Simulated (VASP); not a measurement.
# TiO (P6_3/mmc) in VASP: further runs, part 2 of 2

VASP 6.6.1. The steps go on from the part before.

## (3) Single point, r2SCAN (10.16 Å³/atom)

This run uses another cell than the first one, of 10.16 Å³/atom.

Contents of POSCAR:

```
TiO
1.0
    2.8832495809      0.0000000000      0.0000000000
   -1.4416247904      2.4969673825      0.0000000000
    0.0000000000      0.0000000000      5.6440087416
Ti O
2 2
Direct
    0.3333333333      0.6666666667      0.2500000000
    0.6666666667      0.3333333333      0.7500000000
    0.0000000000      0.0000000000      0.0000000000
    0.0000000000      0.0000000000      0.5000000000
```

Contents of INCAR.step1:

```
PREC     = Accurate       # precision mode
ENCUT    = 520            # plane-wave cutoff, eV
ISMEAR   = 0              # smearing method
SIGMA    = 0.1            # smearing width, eV
LREAL    = False          # projectors in reciprocal space
LASPH    = True           # aspherical terms in the spheres
NELM     = 80             # most SCF steps
NBANDS   = 26             # bands
GGA      = PE             # functional
ALGO     = Normal         # electronic algorithm
EDIFF    = 1E-4           # SCF threshold, eV
LWAVE    = True           # write WAVECAR
LCHARG   = False          # write CHGCAR
```

Contents of INCAR.step2:

```
PREC     = Accurate       # precision mode
ENCUT    = 520            # plane-wave cutoff, eV
EDIFF    = 1E-7           # SCF threshold, eV
ISMEAR   = 0              # smearing method
SIGMA    = 0.1            # smearing width, eV
LREAL    = False          # projectors in reciprocal space
LASPH    = True           # aspherical terms in the spheres
NELM     = 80             # most SCF steps
ALGO     = Normal         # electronic algorithm
ISIF     = 2              # what is computed and relaxed
LWAVE    = False          # write WAVECAR
LCHARG   = True           # write CHGCAR
METAGGA  = R2SCAN         # meta-GGA
LMIXTAU  = True         
LELF     = True           # ELF
LVHAR    = True         
NBANDS   = 26             # bands
ISTART   = 1
```

Contents of KPOINTS:

```
Automatic mesh
0
Gamma
  18 18 8
```

Potentials or basis: VASP PAW PBE potentials, release 64 (Ti_sv, O).

On the command line:

```bash
> cat potpaw_PBE.64/Ti_sv/POTCAR potpaw_PBE.64/O/POTCAR > POTCAR
> cp INCAR.step1 INCAR
> mpirun -np 1 vasp_std > vasp.out
> cp INCAR.step2 INCAR
> mpirun -np 1 vasp_std > vasp.out
```

OUTCAR:

```text
PREC = Accurate
   ENCUT = 520
   EDIFF = 1E-7
   ISMEAR = 0
   LREAL = False
   LASPH = True
   NELM = 80
   ISIF = 2
   METAGGA = R2SCAN
   ISTART = 1

 ion  position               nearest neighbor table
   1  0.333  0.667  0.250-   3 2.18   4 2.18   3 2.18   4 2.18   3 2.18   4 2.18
   2  0.667  0.333  0.750-   3 2.18   4 2.18   3 2.18   4 2.18   3 2.18   4 2.18
   3  0.000  0.000  0.000-   1 2.18   2 2.18   1 2.18   2 2.18   2 2.18   1 2.18
   4  0.000  0.000  0.500-   1 2.18   2 2.18   1 2.18   2 2.18   2 2.18   1 2.18

[... 899 lines left out ...]
  Direction    XX          YY          ZZ          XY          YZ          ZX
  --------------------------------------------------------------------------------------
  -------------------------------------------------------------------------------------
  Total       -2.9080423     -2.9080423     -2.8159995     -0.0000000      0.0000000     -0.0000000
  in kB     -114.6643781   -114.6643781   -111.0351223     -0.0000000      0.0000000     -0.0000000
  external PRESSURE =    -113.4546262 kB  Pullay stress =       0.0000000 kB

 VOLUME and BASIS-vectors are now :
 -----------------------------------------------------------------------------
  energy-cutoff  :      520.00
  volume of cell :       40.63
      direct lattice vectors                 reciprocal lattice vectors
     2.883249581  0.000000000  0.000000000     0.346830884  0.200242904  0.000000000
    -1.441624790  2.496967382  0.000000000     0.000000000  0.400485808  0.000000000
     0.000000000  0.000000000  5.644008742     0.000000000  0.000000000  0.177179031

 POSITION                                       TOTAL-FORCE (eV/Angst)
 -----------------------------------------------------------------------------------
     -0.00000      1.66464      1.41100         0.000000     -0.000000      0.000000
      1.44162      0.83232      4.23301        -0.000000      0.000000      0.000000
      0.00000      0.00000      0.00000        -0.000000      0.000000      0.000000
      0.00000      0.00000      2.82200        -0.000000      0.000000      0.000000
 -----------------------------------------------------------------------------------
    total drift:                               -0.000000      0.000000     -0.000000

  FREE ENERGIE OF THE ION-ELECTRON SYSTEM (eV)
  ---------------------------------------------------
  free  energy   TOTEN  =       -48.5775159358 eV

  energy  without entropy=      -48.5761035858  energy(sigma->0) =      -48.57680976
```

OSZICAR.step1:

```text
N       E                     dE             d eps       ncg     rms          rms(c)
DAV:   1     0.444799560339E+03    0.44480E+03   -0.18309E+04  9644   0.174E+03
DAV:   2     0.166344747566E+02   -0.42817E+03   -0.41117E+03 10012   0.496E+02
DAV:   3    -0.375127748896E+02   -0.54147E+02   -0.53032E+02 13530   0.163E+02
DAV:   4    -0.415190018934E+02   -0.40062E+01   -0.39667E+01 13798   0.386E+01
DAV:   5    -0.416549919628E+02   -0.13599E+00   -0.13574E+00 12772   0.608E+00    0.198E+01
DAV:   6    -0.355512129632E+02    0.61038E+01   -0.35767E+01 13126   0.546E+01    0.661E+00
DAV:   7    -0.353084190239E+02    0.24279E+00   -0.32752E+00 11622   0.163E+01    0.489E+00
DAV:   8    -0.353486754249E+02   -0.40256E-01   -0.12082E+00 11550   0.819E+00    0.302E+00
DAV:   9    -0.352803101275E+02    0.68365E-01   -0.32555E-01 10730   0.440E+00    0.639E-01
DAV:  10    -0.352842912107E+02   -0.39811E-02   -0.24220E-02 13088   0.117E+00    0.333E-01
DAV:  11    -0.352832444522E+02    0.10468E-02   -0.69476E-03 10142   0.579E-01    0.627E-02
DAV:  12    -0.352832301473E+02    0.14305E-04   -0.20294E-04  7898   0.124E-01
   1 F= -.35283230E+02 E0= -.35281675E+02  d E =-.311019E-02
```

Wall time 46 min (1 thread of Intel Xeon 8259CL, shared host); peak memory 0.27 GiB.

Results:

* Free energy: -48.5775 eV
* Pressure: -11.3 GPa
* Band gap on the k mesh: zero (filled and empty bands touch)

Caveat: the cell stands under tension; the PAW data sets were made with another functional, which shifts forces and pressure a little; semilocal functionals often make such compounds metallic where correlation or magnetic order opens a gap, which also shifts bond lengths.
